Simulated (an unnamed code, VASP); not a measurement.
## Two plane-wave programs on Ge

The input INCAR:

```
SYSTEM = Ge
  PREC = Accurate
  ENCUT = 520
  EDIFF = 1E-6
  ISMEAR = 0
  SIGMA = 0.15
  LREAL = .False.
  LASPH = .True.
  NELM = 100
  ALGO = Normal
  ISIF = 2
  LWAVE = .False.
  LCHARG = .False.
  NBANDS = 66
```

The input KPOINTS:

```
Automatic mesh
0
Gamma
  9 9 9
  0 0 0
```

Contents of POSCAR:

```
Ge
1.0
    4.9777000000      2.8738764349      1.7966666667
   -4.9777000000      2.8738764349      1.7966666667
    0.0000000000     -5.7477528699      1.7966666667
Ge
8
Direct
    0.7160372198      0.7160372198      0.7160372198
    0.2839627802      0.2839627802      0.2839627802
    0.0289443365      0.7253625346      0.5322921793
    0.5322921793      0.0289443365      0.7253625346
    0.7253625346      0.5322921793      0.0289443365
    0.9710556635      0.2746374654      0.4677078207
    0.4677078207      0.9710556635      0.2746374654
    0.2746374654      0.4677078207      0.9710556635
```

Input for the unnamed code:

```yaml
crystal:
  lattice:
    - [4.9777, 2.8738764349, 1.7966666667]
    - [-4.9777, 2.8738764349, 1.7966666667]
    - [0.0, -5.7477528699, 1.7966666667]
  atoms:
    - { symbol: Ge, position: [0.7160372198, 0.7160372198, 0.7160372198] }
    - { symbol: Ge, position: [0.2839627802, 0.2839627802, 0.2839627802] }
    - { symbol: Ge, position: [0.0289443365, 0.7253625346, 0.5322921793] }
    - { symbol: Ge, position: [0.5322921793, 0.0289443365, 0.7253625346] }
    - { symbol: Ge, position: [0.7253625346, 0.5322921793, 0.0289443365] }
    - { symbol: Ge, position: [0.9710556635, 0.2746374654, 0.4677078207] }
    - { symbol: Ge, position: [0.4677078207, 0.9710556635, 0.2746374654] }
    - { symbol: Ge, position: [0.2746374654, 0.4677078207, 0.9710556635] }
basis:
  ecutwfc: 420
kpoints:
  mp_grid: { grid: [9, 9, 9] }
hamiltonian:
  xc: lda
  pseudopotentials: { kind: paw, paw: { folder: soft_1 } }
scf:
  occupations: { method: gaussian, width: 0.15 }
output:
  forces: true
  stress: true
  eigenvalues: true
```

Alike in both runs: task single point; functional LDA; k mesh 9 × 9 × 9; occupations gaussian, width 0.15 eV; no spin polarisation.

|  | VASP | unnamed code |
| --- | --- | --- |
| version | VASP 6.6.1 | unnamed code |
| potentials or method | VASP PAW LDA potentials, release 64 (Ge_d), cutoff 520 eV | scalar-relativistic, plane waves, PAW |
| valence electrons in the cell | 112 | 112 |

The unnamed code gave:

```
gap on the k mesh at the Fermi level (eV)                     : none
pressure (GPa)                                                : 3.9
traceless stress, the component that is largest in VASP (GPa) : 9.96
rms of the force components (eV/Å)                            : 0.520
```

Estimate VASP's values.

gap on the k mesh at the Fermi level (eV): none; pressure (GPa): 4.1; traceless stress, the component that is largest in VASP (GPa): 10.03; rms of the force components (eV/Å): 0.527.

LDA's correlation is that of Perdew and Zunger in VASP and of Perdew and Wang (1992) in the unnamed code. Atom by atom the forces differ by 0.008 eV/Å (rms over components). A gap of «none» marks a metal or a gap that the smearing closes.

How long it took:

- unnamed code: 5.9 s of wall time on 4 threads of an AMD EPYC 9R45 (Zen 5), started by `dft run input.yaml --threads 4 --pin off --max-ram 8192MiB --backend cpu --events-out ev --progress --plain --runs-dir out`.

Each run was timed once on a host shared with other jobs, which can slow it. A time includes anything else that the run computed. The unnamed code was a development build. These times show the scale of the cost.
